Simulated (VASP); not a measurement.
WC, 2 atoms in the cell. The structure is monoclinic, space group Cm (No. 8). Conventional cell: a = 5.024 Å, b = 2.901 Å, c = 2.829 Å, α = 90.00°, β = 90.00°, γ = 90.00°. Within 3.0 Å of W (site symmetry m) lie 6 C at 2.09 to 2.26 Å and 8 W at 2.83 to 2.90 Å. Within 3.0 Å of C (site symmetry m) lie 6 W at 2.09 to 2.26 Å and 8 C at 2.83 to 2.90 Å.  This cell differs from its parent crystal: all C atoms moved +0.100 Å, as atom 2 towards its neighbour atom 1 (W) at 2.192 Å.

```yaml
Program: VASP 6.6.1
Task: single point
Functional: PBEsol
Potentials_or_basis: VASP PAW PBE potentials, release 64 (W_sv, C)
Cutoff: 520 eV
k_mesh: 18 × 18 × 16
Occupations: methfessel-paxton, width 0.2 eV
Spin: no spin polarisation
Dipole_correction: no
Further_INCAR_settings: ALGO = Normal; EDIFF = 1e-06; NBANDS = 16
```

Potentials or basis: VASP PAW PBE potentials, release 64 (W_sv, C).

Command:

```console
$ cat potpaw_PBE.64/W_sv/POTCAR potpaw_PBE.64/C/POTCAR > POTCAR
$ mpirun -np 1 vasp_std > vasp.out
```

Hardware: 1 thread of Intel(R) Xeon(R) Platinum 8559C (Emerald Rapids), on a shared host.

Task: How long does it take, and how much memory?

Result: It took 2.2 min on 1 thread of Intel(R) Xeon(R) Platinum 8559C (Emerald Rapids), on a shared host, peak memory 0.53 GiB. Counts: scf iterations 12, k points 1379.
